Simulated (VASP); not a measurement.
# SiGe (P1) in VASP: single point with PBEsol

Aim: the single point of SiGe with PBEsol.

All numbers are computed with VASP 6.6.1; they aren't measurements. Logs are shortened: lines on timing, memory, paths and dates and some standing lists are left out, and cuts for length are marked.

### 1 The cell of the first run

The typed cell holds 16 atoms: a = 7.372 Å, b = 7.372 Å, c = 6.131 Å, α = 90.00°, β = 90.00°, γ = 120.00°.

### 2 Single point, PBEsol

File INCAR:

```
SYSTEM = SiGe
PREC = Accurate
ENCUT = 410
EDIFF = 1E-6
ISMEAR = -1
SIGMA = 0.02
LREAL = .FALSE.
LASPH = .TRUE.
NELM = 120
ALGO = Normal
ISIF = 2
LWAVE = .FALSE.
LCHARG = .FALSE.
GGA = PS
NBANDS = 86
GGA_COMPAT = .FALSE.
```

File KPOINTS:

```
regular mesh
0
G
  3 3 3
  0 0 0
```

File POSCAR:

```
SiGe
1.0
    7.3724875181     -0.0000000001      0.0000000000
   -3.6862437590      6.3847614798      0.0000000000
    0.0000000000      0.0000000000      6.1306785651
Ge Si
8 8
Direct
    0.0077541297      0.0026206147      0.0042171514
    0.0010195407      0.0008647152      0.5042188996
   -0.0083175245      0.5010046202     -0.0041163469
   -0.0173226120      0.4813860329      0.4943113503
    0.5109226912     -0.0009553998      0.0016327720
    0.5094908781      0.0112898501      0.4992835569
    0.4852066968      0.5024598037     -0.0121753243
    0.5113288421      0.5012746381      0.5053153525
    0.1761697257      0.3426569664      0.2554792236
    0.3362384220      0.1639950064      0.7516990087
    0.1664912537      0.8248677757      0.2645198215
    0.3255497184      0.6715611873      0.7435447727
    0.6549685482      0.3353509770      0.2393381066
    0.8344136473      0.1577394869      0.7545784616
    0.6627299678      0.8265721463      0.2511787209
    0.8432257235      0.6773996200      0.7585727992
```

Potentials or basis: VASP PAW PBE potentials, release 64 (Ge_d, Si).

Command:

```
> cat potpaw_PBE.64/Ge_d/POTCAR potpaw_PBE.64/Si/POTCAR > POTCAR
> mpirun -np 1 vasp_std > vasp.out
```

OUTCAR:

```text
SYSTEM = SiGe
   PREC = Accurate
   ENCUT = 410
   EDIFF = 1E-6
   ISMEAR = -1
   LREAL = .FALSE.
   LASPH = .TRUE.
   NELM = 120
   ISIF = 2
   GGA = PS

 ion  position               nearest neighbor table
   1  0.008  0.003  0.004-  16 2.57  14 2.60  10 2.61   9 2.66  15 2.67  11 2.68
   2  0.001  0.001  0.504-  14 2.57  16 2.59  10 2.62  11 2.63  15 2.66   9 2.66
   3  0.992  0.501  0.996-  16 2.54  13 2.62  12 2.63  11 2.65  14 2.65   9 2.71
   4  0.983  0.481  0.494-   9 2.59  11 2.61  14 2.61  13 2.62  12 2.67  16 2.69
   5  0.511  0.999  0.002-  14 2.56  15 2.58  13 2.60  12 2.63  10 2.66  11 2.73
   6  0.509  0.011  0.499-  10 2.59  14 2.60  13 2.61  11 2.62  12 2.64  15 2.64
[... 8 lines left out ...]
  15  0.663  0.827  0.251-   5 2.58   8 2.60   7 2.63   6 2.64   2 2.66   1 2.67
  16  0.843  0.677  0.759-   3 2.54   1 2.57   2 2.59   8 2.63   7 2.68   4 2.69

  LATTYP: Found a hexagonal cell.
 ALAT       =     7.3724875181
 C/A-ratio  =     0.8315617422

  Lattice vectors:

 A1 = (   7.3724875181,  -0.0000000001,   0.0000000000)
 A2 = (  -3.6862437590,   6.3847614798,   0.0000000000)
 A3 = (   0.0000000000,   0.0000000000,   6.1306785651)

Analysis of symmetry for initial positions (statically):
=====================================================================
 Subroutine PRICEL returns:
 Original cell was already a primitive cell.

 Routine SETGRP: Setting up the symmetry group for a
 hexagonal supercell.

 Subroutine GETGRP returns: Found  1 space group operations
 (whereof  1 operations were pure point group operations)
 out of a pool of 24 trial point group operations.

The static configuration has the point symmetry C_1 .

Analysis of symmetry for dynamics (positions and initial velocities):
=====================================================================
 Subroutine PRICEL returns:
 Original cell was already a primitive cell.

 Routine SETGRP: Setting up the symmetry group for a
 hexagonal supercell.

 Subroutine GETGRP returns: Found  1 space group operations
 (whereof  1 operations were pure point group operations)
 out of a pool of 24 trial point group operations.

The dynamic configuration has the point symmetry C_1 .

 Subroutine INISYM returns: Found  1 space group operations
 (whereof  1 operations are pure point group operations),
 and found     1 'primitive' translations

----------------------------------------------------------------------------------------
[... 115 lines left out ...]
   NFREE  =      0    steps in history (QN), initial steepest desc. (CG)
   ISIF   =      2    stress and relaxation
   ISYM   =      2    0-nonsym 1-usesym 2-fastsym
   POTIM  = 0.5000    time-step for ionic-motion
   TEBEG  =    0.0;   TEEND  =   0.0 temperature during run
   PSTRESS=    0.0 pullay stress
   NELECT =     144.0000    total number of electrons
   NUPDOWN=      -1.0000    fix difference up-down
   EMIN   =  10.00;   EMAX   =-10.00  energy-range for DOS
   EFERMI =   0.00;   METHOD = LEGACY
   ISMEAR =    -1;   SIGMA  =   0.02  broadening in eV -4-tet -1-fermi 0-gaus
   EFERMI_NEDOS =   21; number of points for ismear=-14 and -15
   IALGO  =     38    algorithm
   IMIX   =      4    mixing-type and parameters
     AMIX     =   0.40;   BMIX     =  1.00
     AMIX_MAG =   1.60;   BMIX_MAG =  1.00
  volume/ion in A,a.u.               =      18.04       121.71
  Fermi-wavevector in a.u.,A,eV,Ry     =   1.298494  2.453798 22.940597  1.686086
  Thomas-Fermi vector in A             =   2.429819
   LORBIT       =      0    0 simple, 1 ext, 2 COOP (PROOUT), +10 PAW based schemes
   GGA     = PS    functional components
   LHFCALC =     F    Hartree Fock is set to
   AEXX    =    0.0000 exact exchange contribution
   IVDW    =     0    specifies the selected vdW correction
   LEPSILON=     F    determine dielectric tensor
   LRPA    =     F    only Hartree local field effects (RPA)
 non-spin polarized calculation
  energy-cutoff  :      410.00
  volume of cell :      288.58
 maximum number of plane-waves:      5443
 NGX is ok and might be reduce to    50
   NGX = 25   NGY = 25   NGZ = 21

 number of electron     143.9999984 magnetization

 Free energy of the ion-electron system (eV)
  ---------------------------------------------------
  ext. energy  EPLUGINS =         0.00000000
  ---------------------------------------------------
  free energy    TOTEN  =       -80.12017576 eV

  energy without entropy =      -80.11663741  energy(sigma->0) =      -80.11840658

 E-fermi :   6.9982     XC(G=0): -10.8951

 val. band max:        6.9576458047   @ k =   0.3333   0.3333   0.0000
 cond. band min:       7.0290137219   @ k =   0.0000   0.0000   0.3333
 fundamental gap:      0.0713679172
 Fermi energy:         6.9981728016

 k-point     1 :       0.0000    0.0000    0.0000
  band No.  band energies     occupation
      1     -17.5753      2.00000
      2     -17.5700      2.00000
      3     -17.5686      2.00000
      4     -17.5677      2.00000
      5     -17.5593      2.00000
      6     -17.5580      2.00000
[... 1207 lines left out ...]
     83      10.4876      0.00000
     84      10.6280      0.00000
 [bands above 84 left out]

------------------------ aborting loop because EDIFF is reached ----------------------------------------

  FORCE on cell =-STRESS in cart. coord.  units (eV):
  Direction    XX          YY          ZZ          XY          YZ          ZX
  --------------------------------------------------------------------------------------
  -------------------------------------------------------------------------------------
  Total       -1.8473361     -1.0774505     -4.4493405     -0.2990108     -0.1392108     -0.0675494
  in kB      -10.2562650     -5.9819203    -24.7023891     -1.6600842     -0.7728877     -0.3750292
  external PRESSURE =     -13.6468581 kB  Pullay stress =       0.0000000 kB

 VOLUME and BASIS-vectors are now :
 -----------------------------------------------------------------------------
  energy-cutoff  :      410.00
  volume of cell :      288.58
      direct lattice vectors                 reciprocal lattice vectors
     7.372487518 -0.000000000  0.000000000     0.135639429  0.078311461  0.000000000
    -3.686243759  6.384761480  0.000000000     0.000000000  0.156622922  0.000000000
     0.000000000  0.000000000  6.130678565     0.000000000  0.000000000  0.163114081

 POSITION                                       TOTAL-FORCE (eV/Angst)
 -----------------------------------------------------------------------------------
      0.04751      0.01673      0.02585         0.106979      0.056431      0.337670
      0.00433      0.00552      3.09120         0.098493      0.025042     -0.192192
      5.46434      3.19880      6.10544         0.185331     -0.054571      0.040937
      5.47027      3.07353      3.03046         0.091133      0.130690      0.078180
      0.08405      6.37866      0.01001        -0.315664     -0.123176      0.001783
      3.71460      0.07208      3.06095        -0.083491     -0.220877     -0.042943
[... 8 lines left out ...]
      1.83902      5.27747      1.53990         0.168672      0.107603      0.073090
      3.71961      4.32504      4.65057        -0.220005     -0.256991     -0.144844
 -----------------------------------------------------------------------------------
    total drift:                               -0.000004     -0.000150      0.001488

  FREE ENERGIE OF THE ION-ELECTRON SYSTEM (eV)
  ---------------------------------------------------
  free  energy   TOTEN  =       -80.1201757606 eV

  energy  without entropy=      -80.1166374051  energy(sigma->0) =      -80.11840658
```

Wall time 4.4 min (1 thread of Intel Xeon Platinum 8259CL at 2.50GHz (Skylake/Cascade Lake), shared host); peak memory 0.39 GiB.

What came out:

```yaml
Free_energy: -80.1202 eV
Pressure: -1.4 GPa
Largest_force: 0.368 eV/Å
Band_gap_on_the_k_mesh: zero (bands 72 and 73 overlap by 1.29 eV)
```

Forces on the atoms (eV/Å):
```
Ge   0.107  0.056  0.338
Ge   0.098  0.025 -0.192
Ge   0.185 -0.055  0.041
Ge   0.091  0.131  0.078
Ge  -0.316 -0.123  0.002
Ge  -0.083 -0.221 -0.043
Ge   0.141  0.084  0.013
Ge  -0.157  0.102  0.041
Si  -0.168 -0.243 -0.012
Si   0.004  0.040  0.045
Si  -0.008  0.146 -0.165
Si   0.029 -0.040 -0.040
Si   0.153 -0.037 -0.048
Si  -0.026  0.284  0.015
Si   0.169  0.108  0.073
Si  -0.220 -0.257 -0.145
```

Caveat: the atoms stand as in a frame of molecular dynamics; the PAW data sets were made with another functional, which shifts forces and pressure a little.
